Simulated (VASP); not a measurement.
# CdTe (F-43m) in VASP: notebook

CdTe is run at these levels: LDA; tasks: relaxation of cell and atoms, single point.

All numbers are computed with VASP 6.6.1; they aren't measurements. Logs are shortened: lines on timing, memory, paths and dates and some standing lists are left out, and cuts for length are marked.

### 1 The cell of the first run

The structure is cubic, space group F-43m (No. 216). Conventional cell: a = 6.409 Å, b = 6.409 Å, c = 6.409 Å, α = 90.00°, β = 90.00°, γ = 90.00°. Cd (site symmetry -43m) has 4 Te at 2.78 Å within 3.7 Å. Within 3.7 Å of Te (site symmetry -43m) lie 4 Cd at 2.78 Å.

### 2 Relaxation of cell and atoms, LDA, target pressure -1 GPa, at which the enthalpy is minimised

The input, INCAR:

```
PREC     = Accurate       # precision mode
ENCUT    = 500            # plane-wave cutoff, eV
EDIFF    = 1E-7           # SCF threshold, eV
ISMEAR   = 0              # smearing method
SIGMA    = 0.01           # smearing width, eV
LREAL    = False          # projectors in reciprocal space
LASPH    = True           # aspherical terms in the spheres
NELM     = 120            # most SCF steps
ALGO     = Normal         # electronic algorithm
ISIF     = 3              # what is computed and relaxed
LWAVE    = False          # write WAVECAR
LCHARG   = False          # write CHGCAR
IBRION   = 2              # ionic algorithm
NSW      = 80             # ionic steps
EDIFFG   = -0.001         # ionic threshold
PSTRESS  = -10.0        
GGA_COMPAT= False        
NELMIN   = 4
```

The input, KPOINTS:

```
regular mesh
0
Gamma
  8 8 8
```

The input, POSCAR:

```
CdTe
1.0
    0.0000000000      3.2043397018      3.2043397018
    3.2043397018      0.0000000000      3.2043397018
    3.2043397018      3.2043397018      0.0000000000
Cd Te
1 1
Direct
    0.0000000000      0.0000000000      0.0000000000
    0.7500000000      0.7500000000      0.7500000000
```

Potentials or basis: VASP PAW LDA potentials, release 64 (Cd, Te).

Run with:

```bash
> cat potpaw_LDA.64/Cd/POTCAR potpaw_LDA.64/Te/POTCAR > POTCAR
> mpirun -np 1 vasp_std > vasp.out
```

OUTCAR:

```text
PREC = Accurate
   ENCUT = 500
   EDIFF = 1E-7
   ISMEAR = 0
   LREAL = False
   LASPH = True
   NELM = 120
   ISIF = 3
   IBRION = 2
   NSW = 80
   EDIFFG = -0.001
   PSTRESS = -10.0
   NELMIN = 4

 ion  position               nearest neighbor table
   1  0.000  0.000  0.000-   2 2.78   2 2.78   2 2.78   2 2.78
   2  0.750  0.750  0.750-   1 2.78   1 2.78   1 2.78   1 2.78

  LATTYP: Found a face centered cubic cell.
 ALAT       =     6.4086794036

  Lattice vectors:

 A1 = (   0.0000000000,   3.2043397018,   3.2043397018)
 A2 = (   3.2043397018,   0.0000000000,   3.2043397018)
 A3 = (   3.2043397018,   3.2043397018,   0.0000000000)

Analysis of symmetry for initial positions (statically):
=====================================================================
 Subroutine PRICEL returns:
 Original cell was already a primitive cell.

 Routine SETGRP: Setting up the symmetry group for a
 face centered cubic supercell.

 Subroutine GETGRP returns: Found 24 space group operations
 (whereof 24 operations were pure point group operations)
 out of a pool of 48 trial point group operations.

The static configuration has the point symmetry T_d .

Analysis of symmetry for dynamics (positions and initial velocities):
=====================================================================
 Subroutine PRICEL returns:
 Original cell was already a primitive cell.

 Routine SETGRP: Setting up the symmetry group for a
 face centered cubic supercell.

 Subroutine GETGRP returns: Found 24 space group operations
 (whereof 24 operations were pure point group operations)
 out of a pool of 48 trial point group operations.

The dynamic configuration has the point symmetry T_d .

 Subroutine INISYM returns: Found 24 space group operations
 (whereof 24 operations are pure point group operations),
 and found     1 'primitive' translations

----------------------------------------------------------------------------------------

                                     Primitive cell

  volume of cell :      65.8030

  direct lattice vectors                    reciprocal lattice vectors
     0.000000000  3.204339702  3.204339702    -0.156038387  0.156038387  0.156038387
     3.204339702  0.000000000  3.204339702     0.156038387 -0.156038387  0.156038387
     3.204339702  3.204339702  0.000000000     0.156038387  0.156038387 -0.156038387

  length of vectors
     4.531620665  4.531620665  4.531620665     0.270266415  0.270266415  0.270266415

  position of ions in fractional coordinates (direct lattice)
     0.000000000  0.000000000  0.000000000
     0.750000000  0.750000000  0.750000000

  ion indices of the primitive-cell ions
   primitive index   ion index
                 1           1
                 2           2

----------------------------------------------------------------------------------------

 KPOINTS: regular mesh

Automatic generation of k-mesh.
 Grid dimensions read from file:
 generate k-points for:    8    8    8

 Generating k-lattice:

  Cartesian coordinates                     Fractional coordinates (reciprocal lattice)
    -0.019504798  0.019504798  0.019504798     0.125000000  0.000000000  0.000000000
     0.019504798 -0.019504798  0.019504798     0.000000000  0.125000000  0.000000000
     0.019504798  0.019504798 -0.019504798     0.000000000  0.000000000  0.125000000

  Length of vectors
     0.033783302  0.033783302  0.033783302

  Shift w.r.t. Gamma in fractional coordinates (k-lattice)
     0.000000000  0.000000000  0.000000000

 Subroutine IBZKPT returns following result:
 ===========================================

 Found     29 irreducible k-points:

 Following reciprocal coordinates:
            Coordinates               Weight
  0.000000  0.000000  0.000000      1.000000
  0.125000  0.000000  0.000000      8.000000
  0.250000  0.000000  0.000000      8.000000
  0.375000  0.000000  0.000000      8.000000
  0.500000  0.000000  0.000000      4.000000
  0.125000  0.125000  0.000000      6.000000
[... 16 lines left out ...]
  0.500000  0.250000  0.125000     48.000000
 -0.375000  0.250000  0.125000     24.000000
 [... further k-points ...]
   k-points           NKPTS =     29   k-points in BZ     NKDIM =     29   number of bands    NBANDS=     13
   number of dos      NEDOS =    301   number of ions     NIONS =      2
   total plane-waves  NPLWV =  46656
   dimension x,y,z NGX =    36 NGY =   36 NGZ =   36
   dimension x,y,z NGXF=    72 NGYF=   72 NGZF=   72
   ions per type =               1   1
   NGX,Y,Z   is equivalent  to a cutoff of  13.21, 13.21, 13.21 a.u.
   NGXF,Y,Z  is equivalent  to a cutoff of  26.41, 26.41, 26.41 a.u.
 SYSTEM =  unknown system
   PREC   = accura    normal or accurate (medium, high low for compatibility)
   ISTART =      0    job   : 0-new  1-cont  2-samecut
   ICHARG =      2    charge: 1-file 2-atom 10-const
   ISPIN  =      1    spin polarized calculation?
   LNONCOLLINEAR =      F non collinear calculations
   LSORBIT =      F    spin-orbit coupling
   LASPH  =      T    aspherical Exc in radial PAW
   ENCUT  =  500.0 eV  36.75 Ry    6.06 a.u.   8.26  8.26  8.26*2*pi/ulx,y,z
   NELM   =    120;   NELMIN=  4; NELMDL= -5     # of ELM steps
   EDIFF  = 0.1E-06   stopping-criterion for ELM
   LREAL  =      F    real-space projection
   EDIFFG = -.1E-02   stopping-criterion for IOM
   NSW    =     80    number of steps for IOM
   IBRION =      2    ionic relax: 0-MD 1-quasi-New 2-CG
   NFREE  =      1    steps in history (QN), initial steepest desc. (CG)
   ISIF   =      3    stress and relaxation
   ISYM   =      2    0-nonsym 1-usesym 2-fastsym
   POTIM  = 0.5000    time-step for ionic-motion
   TEBEG  =    0.0;   TEEND  =   0.0 temperature during run
   PSTRESS=  -10.0 pullay stress
   NELECT =      18.0000    total number of electrons
   NUPDOWN=      -1.0000    fix difference up-down
   EMIN   =  10.00;   EMAX   =-10.00  energy-range for DOS
   EFERMI =   0.00;   METHOD = LEGACY
   ISMEAR =     0;   SIGMA  =   0.01  broadening in eV -4-tet -1-fermi 0-gaus
   EFERMI_NEDOS =   21; number of points for ismear=-14 and -15
   IALGO  =     38    algorithm
   IMIX   =      4    mixing-type and parameters
     AMIX     =   0.40;   BMIX     =  1.00
     AMIX_MAG =   1.60;   BMIX_MAG =  1.00
  volume/ion in A,a.u.               =      32.90       222.03
  Fermi-wavevector in a.u.,A,eV,Ry     =   1.062716  2.008242 15.365940  1.129365
  Thomas-Fermi vector in A             =   2.198176
   LORBIT       =      0    0 simple, 1 ext, 2 COOP (PROOUT), +10 PAW based schemes
   GGA     = CA    functional components
   LHFCALC =     F    Hartree Fock is set to
   AEXX    =    0.0000 exact exchange contribution
   IVDW    =     0    specifies the selected vdW correction
   LEPSILON=     F    determine dielectric tensor
   LRPA    =     F    only Hartree local field effects (RPA)
 conjugate gradient relaxation of ions
 non-spin polarized calculation
 Gauss-broadening in eV      SIGMA  =   0.01
  energy-cutoff  :      500.00
  volume of cell :       65.80
 maximum number of plane-waves:      1700
 NGX is ok and might be reduce to    36

--------------------------------------- Ionic step        1  -------------------------------------------

 number of electron      17.9999996 magnetization

 Free energy of the ion-electron system (eV)
  ---------------------------------------------------
  ext. energy  EPLUGINS =         0.00000000
  ---------------------------------------------------
  free energy    TOTEN  =        -6.05082844 eV

  energy without entropy =       -6.05082844  energy(sigma->0) =       -6.05082844

------------------------ aborting loop because EDIFF is reached ----------------------------------------

  FORCE on cell =-STRESS in cart. coord.  units (eV):
  Direction    XX          YY          ZZ          XY          YZ          ZX
  --------------------------------------------------------------------------------------
  -------------------------------------------------------------------------------------
  Total        0.1080715      0.1080715      0.1080715     -0.0000000      0.0000000      0.0000000
  in kB        2.6313360      2.6313360      2.6313360     -0.0000000      0.0000000      0.0000000
  external PRESSURE =      12.6313360 kB  Pullay stress =     -10.0000000 kB
[... 61 lines left out ...]
  enthalpy is  TOTEN    =        -6.4682479993 eV   P V=       -0.4263220378

--------------------------------------- Ionic step        3  -------------------------------------------

 number of electron      17.9999995 magnetization

 Free energy of the ion-electron system (eV)
  ---------------------------------------------------
  ext. energy  EPLUGINS =         0.00000000
  ---------------------------------------------------
  free energy    TOTEN  =        -6.04628049 eV

  energy without entropy =       -6.04628049  energy(sigma->0) =       -6.04628049

 E-fermi :   2.2793     XC(G=0):  -8.9691

 val. band max:        2.2013217145   @ k =   0.0000   0.0000   0.0000
 cond. band min:       2.7686695701   @ k =   0.0000   0.0000   0.0000
 fundamental gap:      0.5673478556
 Fermi energy:         2.2793051752

 k-point     1 :       0.0000    0.0000    0.0000
  band No.  band energies     occupation
      1      -9.0682      2.00000
      2      -6.1064      2.00000
      3      -6.1064      2.00000
      4      -6.1064      2.00000
      5      -5.8386      2.00000
      6      -5.8386      2.00000
      7       2.2013      2.00000
      8       2.2013      2.00000
      9       2.2013      2.00000
     10       2.7687      0.00000
     11       6.6995      0.00000
     12       6.6995      0.00000
     13       6.6995      0.00000
[... 353 lines left out ...]
 k-point    24 :      -0.3750    0.2500    0.1250
  band No.  band energies     occupation
      1      -8.5969      2.00000
      2      -6.0163      2.00000
      3      -6.0030      2.00000
      4      -5.8556      2.00000
      5      -5.8335      2.00000
      6      -5.3937      2.00000
      7      -2.1341      2.00000
      8       0.0754      2.00000
      9       0.9012      2.00000
     10       5.3265      0.00000
     11       6.6610      0.00000
     12       8.0792      0.00000
     13       9.2588      0.00000

 [... further k-points ...]

------------------------ aborting loop because EDIFF is reached ----------------------------------------

  FORCE on cell =-STRESS in cart. coord.  units (eV):
  Direction    XX          YY          ZZ          XY          YZ          ZX
  --------------------------------------------------------------------------------------
  -------------------------------------------------------------------------------------
  Total       -0.4229346     -0.4229346     -0.4229346      0.0000000      0.0000000      0.0000000
  in kB      -10.0073071    -10.0073071    -10.0073071      0.0000000      0.0000000      0.0000000
  external PRESSURE =      -0.0073071 kB  Pullay stress =     -10.0000000 kB
[... 17 lines left out ...]
  FREE ENERGIE OF THE ION-ELECTRON SYSTEM (eV)
  ---------------------------------------------------
  free  energy   TOTEN  =        -6.0462804886 eV

  energy  without entropy=       -6.0462804886  energy(sigma->0) =       -6.04628049

  enthalpy is  TOTEN    =        -6.4689062308 eV   P V=       -0.4226257421

 reached required accuracy - stopping structural energy minimisation
```

Run time: 84 s. Hardware: 1 thread of Intel Xeon (Emerald Rapids), shared host; peak memory 0.2 GiB.

Results:

```yaml
Free_energy: -6.0463 eV
Relaxed_volume: 33.86 Å³/atom
Relaxed_cell: a = 4.575 Å, b = 4.575 Å, c = 4.575 Å, α = 60.00°, β = 60.00°, γ = 60.00°
Space_group_after_relaxing_to_0.1_Å: F-43m (No. 216)
Energy_change_on_relaxing_the_run_minimises_the_enthalpy: +2.3 meV/atom
Ionic_steps: 3
Pressure_after_relaxing: -1.0 GPa
Band_gap_on_the_k_mesh: 0.57 eV
```

The path:
```
step  energy change (eV)  largest force (eV/Å)  pressure (GPa)  volume (Å³)
   1              0.0000                0.0000            0.26        65.80
   2              0.0089                0.0000           -1.36        68.30
   3              0.0045                0.0000           -1.00        67.71
```

Final structure:
```yaml
crystal:
  lattice:
    - [0.00000, 3.23503, 3.23503]
    - [3.23503, 0.00000, 3.23503]
    - [3.23503, 3.23503, 0.00000]
  atoms:
    - { symbol: Cd, position: [0.00000, 0.00000, 0.00000] }
    - { symbol: Te, position: [0.75000, 0.75000, 0.75000] }
```

Levels at points of the mesh, in eV from the valence-band top:
| k point | band 5 | band 6 | band 7 | band 8 | band 9 | band 10 | band 11 | band 12 | band 13 |
| --- | --- | --- | --- | --- | --- | --- | --- | --- | --- |
| (0.00, 0.00, 0.00) | -8.04 | -8.04 | 0.00 | 0.00 | 0.00 | 0.57 | 4.50 | 4.50 | 4.50 |
| (0.50, 0.00, 0.00) | -8.03 | -7.69 | -4.53 | -0.79 | -0.79 | 1.66 | 5.09 | 5.09 | 6.86 |
| (0.50, 0.50, 0.00) | -8.01 | -7.55 | -4.40 | -1.91 | -1.91 | 2.43 | 2.55 | 8.66 | 9.01 |

Caveat: the cell is relaxed towards a set pressure, so the run minimises the enthalpy, not the energy; semilocal functionals underestimate gaps, and a narrow one can read as zero; spin-orbit coupling is left out, which moves the levels of the heavy elements.

### 3 Single point, LDA

This run uses another cell than the first one, of 28.62 Å³/atom.

The input, INCAR:

```
SYSTEM = CdTe
PREC = Accurate
ENCUT = 500
EDIFF = 1E-6
ISMEAR = 0
SIGMA = 0.01
LREAL = .FALSE.
LASPH = .TRUE.
NELM = 120
ALGO = Normal
ISIF = 2
LWAVE = .FALSE.
LCHARG = .TRUE.
GGA = CA
LELF = .TRUE.
LVHAR = .TRUE.
NBANDS = 16
GGA_COMPAT = .FALSE.
```

The input, KPOINTS:

```
regular mesh
0
G
  8 8 8
  0 0 0
```

The input, POSCAR:

```
CdTe
1.0
    0.0000000000      3.0589254915      3.0589254915
    3.0589254915      0.0000000000      3.0589254915
    3.0589254915      3.0589254915      0.0000000000
Cd Te
1 1
Direct
    0.0000000000      0.0000000000      0.0000000000
    0.7500000000      0.7500000000      0.7500000000
```

Potentials or basis: VASP PAW LDA potentials, release 64 (Cd, Te).

Run with:

```bash
> cat potpaw_LDA.64/Cd/POTCAR potpaw_LDA.64/Te/POTCAR > POTCAR
> mpirun -np 1 vasp_std > vasp.out
```

OUTCAR:

```text
SYSTEM = CdTe
   PREC = Accurate
   ENCUT = 500
   EDIFF = 1E-6
   ISMEAR = 0
   LREAL = .FALSE.
   LASPH = .TRUE.
   NELM = 120
   ISIF = 2
   GGA = CA

 ion  position               nearest neighbor table
   1  0.000  0.000  0.000-   2 2.65   2 2.65   2 2.65   2 2.65
   2  0.750  0.750  0.750-   1 2.65   1 2.65   1 2.65   1 2.65

  LATTYP: Found a face centered cubic cell.
 ALAT       =     6.1178509830

  Lattice vectors:

 A1 = (   0.0000000000,   3.0589254915,   3.0589254915)
 A2 = (   3.0589254915,   0.0000000000,   3.0589254915)
 A3 = (   3.0589254915,   3.0589254915,   0.0000000000)

Analysis of symmetry for initial positions (statically):
=====================================================================
 Subroutine PRICEL returns:
 Original cell was already a primitive cell.

 Routine SETGRP: Setting up the symmetry group for a
 face centered cubic supercell.

 Subroutine GETGRP returns: Found 24 space group operations
 (whereof 24 operations were pure point group operations)
 out of a pool of 48 trial point group operations.

The static configuration has the point symmetry T_d .

Analysis of symmetry for dynamics (positions and initial velocities):
[... 162 lines left out ...]
 cond. band min:       5.0431071892   @ k =   0.0000   0.0000   0.0000
 fundamental gap:      1.0969468475
 Fermi energy:         3.9873084755

 k-point     1 :       0.0000    0.0000    0.0000
  band No.  band energies     occupation
      1      -8.4552      2.00000
      2      -5.1294      2.00000
      3      -5.1294      2.00000
      4      -5.1294      2.00000
      5      -4.7138      2.00000
      6      -4.7138      2.00000
[... 433 lines left out ...]
      3      -4.9686      2.00000
      4      -4.7464      2.00000
      5      -4.7090      2.00000
      6      -4.0621      2.00000
[... 8 lines left out ...]
     15      14.1067      0.00000
     16      14.9644      0.00000

 [... further k-points ...]

------------------------ aborting loop because EDIFF is reached ----------------------------------------

  FORCE on cell =-STRESS in cart. coord.  units (eV):
  Direction    XX          YY          ZZ          XY          YZ          ZX
  --------------------------------------------------------------------------------------
  -------------------------------------------------------------------------------------
  Total        3.3840873      3.3840873      3.3840873     -0.0000000     -0.0000000      0.0000000
  in kB       94.7142767     94.7142767     94.7142767     -0.0000000     -0.0000000      0.0000000
  external PRESSURE =      94.7142767 kB  Pullay stress =       0.0000000 kB

 VOLUME and BASIS-vectors are now :
 -----------------------------------------------------------------------------
  energy-cutoff  :      500.00
  volume of cell :       57.24
      direct lattice vectors                 reciprocal lattice vectors
     0.000000000  3.058925492  3.058925492    -0.163456090  0.163456090  0.163456090
     3.058925492  0.000000000  3.058925492     0.163456090 -0.163456090  0.163456090
     3.058925492  3.058925492  0.000000000     0.163456090  0.163456090 -0.163456090

 POSITION                                       TOTAL-FORCE (eV/Angst)
 -----------------------------------------------------------------------------------
      0.00000      0.00000      0.00000         0.000000      0.000000      0.000000
      4.58839      4.58839      4.58839        -0.000000     -0.000000     -0.000000
 -----------------------------------------------------------------------------------
    total drift:                               -0.000000     -0.000000     -0.000000

  FREE ENERGIE OF THE ION-ELECTRON SYSTEM (eV)
  ---------------------------------------------------
  free  energy   TOTEN  =        -5.8210103933 eV

  energy  without entropy=       -5.8210103933  energy(sigma->0) =       -5.82101039
```

OSZICAR:

```text
N       E                     dE             d eps       ncg     rms          rms(c)
DAV:   1     0.100148653386E+03    0.10015E+03   -0.84716E+03   944   0.971E+02
DAV:   2    -0.273754126360E+01   -0.10289E+03   -0.98286E+02  1128   0.241E+02
DAV:   3    -0.604889576234E+01   -0.33114E+01   -0.33075E+01  1144   0.448E+01
DAV:   4    -0.607905927402E+01   -0.30164E-01   -0.30163E-01  1336   0.381E+00
DAV:   5    -0.607916761212E+01   -0.10834E-03   -0.10834E-03  1200   0.185E-01    0.823E+00
DAV:   6    -0.584885185628E+01    0.23032E+00   -0.38377E-01  1184   0.893E+00    0.624E+00
DAV:   7    -0.582300524885E+01    0.25847E-01   -0.12008E-01  1184   0.245E+00    0.196E+00
DAV:   8    -0.582127696018E+01    0.17283E-02   -0.13960E-02  1040   0.149E+00    0.524E-01
DAV:   9    -0.582102214722E+01    0.25481E-03   -0.97639E-04  1208   0.355E-01    0.166E-01
DAV:  10    -0.582101032875E+01    0.11818E-04   -0.98249E-05  1144   0.798E-02    0.622E-02
DAV:  11    -0.582101105665E+01   -0.72790E-06   -0.24324E-05  1304   0.548E-02    0.187E-02
DAV:  12    -0.582101039329E+01    0.66336E-06   -0.16512E-06   832   0.167E-02
   1 F= -.58210104E+01 E0= -.58210104E+01  d E =-.146529E-11
```

stdout:

```text
POSCAR found type information on POSCAR CdTe
 POSCAR found :  2 types and       2 ions
 scaLAPACK will be used
 LDA part: xc-table for (Slater(with rela. corr.)+CA(PZ))
 , standard interpolation
 POSCAR, INCAR and KPOINTS ok, starting setup
 FFT: planning ... GRIDC
 FFT: planning ... GRID_SOFT
 FFT: planning ... GRID
 WAVECAR not read
 entering main loop
```

Run time: 13 s. Hardware: 1 thread of Intel Xeon 8481C, shared host; peak memory 0.16 GiB.

Results:

| Property | Result |
| --- | --- |
| Free energy | -5.8210 eV |
| Pressure | 9.5 GPa |
| Band gap on the k mesh | 1.10 eV |

Caveat: the cell stands under pressure; spin-orbit coupling is left out, which moves the levels of the heavy elements.

[end of part 1 of 2]
